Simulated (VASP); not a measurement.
# Si8O17 (a cell with a defect) in VASP: single point with PBE

Aim: the single point of Si8O17 (a cell with a defect) with PBE.

Everything below comes from runs of VASP 6.6.1. Logs are shortened: lines on timing, memory, paths and dates and some standing lists are left out, and cuts for length are marked.

## 1. The cell of the first run

The cell holds a defect, 25 atoms: a = 7.108 Å, b = 7.108 Å, c = 7.372 Å, α = 90.00°, β = 90.00°, γ = 90.00°.

## 2. Single point, PBE (with an interstitial atom, then relaxed in part)

Contents of INCAR:

```
PREC = Accurate
ENCUT = 1000
EDIFF = 1E-6
ISMEAR = 0
SIGMA = 0.01
LREAL = Auto
LASPH = T
NELM = 120
ALGO = Normal
ISIF = 2
LWAVE = F
LCHARG = F
GGA = PE
NBANDS = 85
GGA_COMPAT = F
```

Contents of KPOINTS:

```
Automatic mesh
0
Gamma
  2 2 2
  0.5 0.5 0.5
```

Contents of POSCAR:

```
Si8O17
1.0
   -5.0262973161      5.0262973161      0.0000000000
   -5.0262973161     -5.0262973161      0.0000000000
    0.0000000000      0.0000000000      7.3717411703
Si O
8 17
Direct
    0.0064796835      0.4979753280      0.4991172462
    0.5079661242      0.4859911077     -0.0008288004
    0.4771629756      0.9599630403      0.4967878446
    0.0040214465      0.9946712320     -0.0139467437
    0.7782701394      0.2609357163      0.2394845638
    0.2580945519      0.2350179250      0.7370381875
    0.2394885825      0.7308887512      0.2387627716
    0.7506237396      0.7408691932      0.7514484511
    0.5870814345      0.3197234516      0.1324935621
    0.0819381060      0.3263675038      0.6257146862
    0.0733239664      0.8201560667      0.1136316612
    0.5651512311      0.8075882951      0.6378084032
    0.7628697817      0.1035398454      0.4076034351
    0.1790217473      0.0599984278      0.8578365404
    0.1773750049      0.5542188761      0.3640249770
    0.6848471168      0.5689549465      0.8834629927
    0.8398284066      0.4409371886      0.3590319616
    0.3495965088      0.3967072195      0.8654466680
    0.2928297639      0.8903293270      0.3879221408
    0.8265511710      0.9202094011      0.8669911040
    0.9358906044      0.1803903761      0.0992326974
    0.4205761524      0.1539232619      0.6005774481
    0.4134110010      0.6585570362      0.1132410426
    0.9238436180      0.6678683097      0.6238830177
    0.6246122267      0.9730495175      0.3205000062
```

Potentials or basis: VASP PAW PBE potentials, release 64 (Si, O_h).

Started as:

```bash
$ cat potpaw_PBE.64/Si/POTCAR potpaw_PBE.64/O_h/POTCAR > POTCAR
$ mpirun -np 1 vasp_std > vasp.out
```

OUTCAR:

```text
PREC = Accurate
   ENCUT = 1000
   EDIFF = 1E-6
   ISMEAR = 0
   LREAL = Auto
   LASPH = T
   NELM = 120
   ISIF = 2
   GGA = PE

 ion  position               nearest neighbor table
   1  0.006  0.498  0.499-  15 1.62  17 1.62  10 1.63  24 1.63   5 3.02   7 3.03   8 3.12   6 3.13

   2  0.508  0.486  0.999-  18 1.63  16 1.63  23 1.63   9 1.64   5 3.06   8 3.10   7 3.13
   3  0.477  0.960  0.497-  19 1.61  12 1.63  22 1.63  25 1.67   7 3.02   6 3.06   8 3.12
   4  0.004  0.995  0.986-  20 1.63  14 1.63  11 1.63  21 1.64   8 3.08   6 3.09   5 3.11   7 3.13
[... 10 lines left out ...]
  12  0.565  0.808  0.638-   3 1.63   8 1.63
  13  0.763  0.104  0.408-  25 1.50   5 1.67
  14  0.179  0.060  0.858-   4 1.63   6 1.63
[... 9 lines left out ...]
  24  0.924  0.668  0.624-   1 1.63   8 1.63
  25  0.625  0.973  0.321-  13 1.50   3 1.67

  LATTYP: Found a simple tetragonal cell.
 ALAT       =     7.1082578329
 C/A-ratio  =     1.0370672172

  Lattice vectors:

 A1 = (  -5.0262973161,   5.0262973161,   0.0000000000)
 A2 = (  -5.0262973161,  -5.0262973161,   0.0000000000)
 A3 = (   0.0000000000,   0.0000000000,   7.3717411703)

Analysis of symmetry for initial positions (statically):
=====================================================================
 Subroutine PRICEL returns:
 Original cell was already a primitive cell.

 Routine SETGRP: Setting up the symmetry group for a
 simple tetragonal supercell.

 Subroutine GETGRP returns: Found  1 space group operations
 (whereof  1 operations were pure point group operations)
 out of a pool of 16 trial point group operations.

The static configuration has the point symmetry C_1 .

Analysis of symmetry for dynamics (positions and initial velocities):
=====================================================================
 Subroutine PRICEL returns:
 Original cell was already a primitive cell.

 Routine SETGRP: Setting up the symmetry group for a
 simple tetragonal supercell.

 Subroutine GETGRP returns: Found  1 space group operations
 (whereof  1 operations were pure point group operations)
 out of a pool of 16 trial point group operations.

The dynamic configuration has the point symmetry C_1 .

 Subroutine INISYM returns: Found  1 space group operations
 (whereof  1 operations are pure point group operations),
 and found     1 'primitive' translations
[... 121 lines left out ...]
   LREAL  =      T    real-space projection
   EDIFFG = 0.1E-04   stopping-criterion for IOM
   NSW    =      0    number of steps for IOM
   IBRION =     -1    ionic relax: 0-MD 1-quasi-New 2-CG
   NFREE  =      0    steps in history (QN), initial steepest desc. (CG)
   ISIF   =      2    stress and relaxation
   ISYM   =      2    0-nonsym 1-usesym 2-fastsym
   POTIM  = 0.5000    time-step for ionic-motion
   TEBEG  =    0.0;   TEEND  =   0.0 temperature during run
   PSTRESS=    0.0 pullay stress
   NELECT =     134.0000    total number of electrons
   NUPDOWN=      -1.0000    fix difference up-down
   EMIN   =  10.00;   EMAX   =-10.00  energy-range for DOS
   EFERMI =   0.00;   METHOD = LEGACY
   ISMEAR =     0;   SIGMA  =   0.01  broadening in eV -4-tet -1-fermi 0-gaus
   EFERMI_NEDOS =   21; number of points for ismear=-14 and -15
   IALGO  =     38    algorithm
   IMIX   =      4    mixing-type and parameters
     AMIX     =   0.40;   BMIX     =  1.00
     AMIX_MAG =   1.60;   BMIX_MAG =  1.00
  volume/ion in A,a.u.               =      14.90       100.54
  Fermi-wavevector in a.u.,A,eV,Ry     =   1.164334  2.200272 18.445064  1.355674
  Thomas-Fermi vector in A             =   2.300873
   LORBIT       =      0    0 simple, 1 ext, 2 COOP (PROOUT), +10 PAW based schemes
   GGA     = PE    functional components
   LHFCALC =     F    Hartree Fock is set to
   AEXX    =    0.0000 exact exchange contribution
   IVDW    =     0    specifies the selected vdW correction
   LEPSILON=     F    determine dielectric tensor
   LRPA    =     F    only Hartree local field effects (RPA)
 non-spin polarized calculation
 Gauss-broadening in eV      SIGMA  =   0.01
  energy-cutoff  :     1000.00
  volume of cell :      372.47
 maximum number of plane-waves:     26731
 NGX is ok and might be reduce to    80
   NGX = 37   NGY = 37   NGZ = 39

 number of electron     134.0000000 magnetization

 Free energy of the ion-electron system (eV)
  ---------------------------------------------------
  ext. energy  EPLUGINS =         0.00000000
  ---------------------------------------------------
  free energy    TOTEN  =      -193.04969540 eV

  energy without entropy =     -193.04969540  energy(sigma->0) =     -193.04969540

 E-fermi :   0.9014     XC(G=0):  -8.2172

 val. band max:        0.8533911957   @ k =   0.2500  -0.2500   0.2500
 cond. band min:       5.2068160750   @ k =   0.2500   0.2500   0.2500
 fundamental gap:      4.3534248793
 Fermi energy:         0.9014246183

 k-point     1 :       0.2500    0.2500    0.2500
  band No.  band energies     occupation
      1     -20.5988      2.00000
      2     -19.0152      2.00000
      3     -18.7394      2.00000
      4     -18.6801      2.00000
      5     -18.4738      2.00000
      6     -18.0519      2.00000
[... 317 lines left out ...]
     78       9.5549      0.00000
     79       9.5661      0.00000
 [bands above 79 left out]

------------------------ aborting loop because EDIFF is reached ----------------------------------------

  FORCE on cell =-STRESS in cart. coord.  units (eV):
  Direction    XX          YY          ZZ          XY          YZ          ZX
  --------------------------------------------------------------------------------------
  -------------------------------------------------------------------------------------
  Total       10.2003559     -4.4929517     -0.8167178     -0.1712887      0.2459805     -0.3235895
  in kB       43.8762482    -19.3261750     -3.5130648     -0.7367885      1.0580711     -1.3919018
  external PRESSURE =       7.0123361 kB  Pullay stress =       0.0000000 kB

 VOLUME and BASIS-vectors are now :
 -----------------------------------------------------------------------------
  energy-cutoff  :     1000.00
  volume of cell :      372.47
      direct lattice vectors                 reciprocal lattice vectors
    -5.026297316  5.026297316  0.000000000    -0.099476805  0.099476805  0.000000000
    -5.026297316 -5.026297316  0.000000000    -0.099476805 -0.099476805  0.000000000
     0.000000000  0.000000000  7.371741170     0.000000000  0.000000000  0.135653162

 POSITION                                       TOTAL-FORCE (eV/Angst)
 -----------------------------------------------------------------------------------
     -2.53554     -2.47040      3.67936         0.002929     -0.004652      0.005848
     -4.99592      0.11045      7.36563         0.012005     -0.005123      0.008915
     -7.22342     -2.42670      3.66219        -0.002605      0.002595      0.011442
     -5.01973     -4.97930      7.26893         0.005221     -0.021595      0.003896
     -5.22336      2.60028      1.76542        -0.017464      0.009705     -0.008479
     -2.47853      0.11599      5.43325         0.006289     -0.012472     -0.012671
[... 17 lines left out ...]
     -8.00042      1.28661      4.59910        -0.004841      0.002576      0.001133
     -8.03032     -1.75135      2.36264        -0.003435      0.005394     -0.004738
 -----------------------------------------------------------------------------------
    total drift:                                0.007234     -0.023270      0.017932

  FREE ENERGIE OF THE ION-ELECTRON SYSTEM (eV)
  ---------------------------------------------------
  free  energy   TOTEN  =      -193.0496954020 eV

  energy  without entropy=     -193.0496954020  energy(sigma->0) =     -193.04969540
```

stdout:

```text
POSCAR found type information on POSCAR SiO
 POSCAR found :  2 types and      25 ions
 scaLAPACK will be used
 LDA part: xc-table for (Slater+PW92), standard interpolation
 POSCAR, INCAR and KPOINTS ok, starting setup
 FFT: planning ... GRIDC
 FFT: planning ... GRID_SOFT
 FFT: planning ... GRID
 WAVECAR not read
 entering main loop
```

It took 10 min on 1 thread of Intel Xeon Platinum 8488C (Sapphire Rapids), shared host; peak memory 1 GiB.

Results:

```yaml
Free_energy: -193.0497 eV
Pressure: 0.7 GPa
Largest_force: 0.023 eV/Å
Band_gap_on_the_k_mesh: 4.35 eV
```

Forces in eV/Å, atoms in the order of the input:
```
Si   0.003 -0.005  0.006
Si   0.012 -0.005  0.009
Si  -0.003  0.003  0.011
Si   0.005 -0.022  0.004
Si  -0.017  0.010 -0.008
Si   0.006 -0.012 -0.013
Si   0.008  0.009 -0.003
Si  -0.003 -0.008 -0.005
O    0.017 -0.005 -0.003
O    0.009  0.004 -0.002
O    0.002  0.007 -0.006
O    0.007  0.003  0.006
O    0.000 -0.001  0.010
O   -0.003  0.013 -0.003
O   -0.007  0.007  0.000
O    0.000  0.014  0.002
O   -0.006 -0.014  0.005
O   -0.006  0.000 -0.003
O   -0.001 -0.007  0.005
O    0.001  0.002 -0.006
O   -0.001  0.005 -0.003
O   -0.008  0.003  0.001
O   -0.006 -0.008  0.001
O   -0.005  0.003  0.001
O   -0.003  0.005 -0.005
```

Levels at points of the mesh, in eV from the valence-band top:
```csv
k point,band 64,band 65,band 66,band 67,band 68,band 69,band 70,band 71
"(0.25, 0.25, 0.25)",-1.22,-1.04,-0.91,-0.03,4.35,5.60,7.09,7.27
```

Caveat: the cell differs from its parent crystal (with an interstitial atom, then relaxed in part).
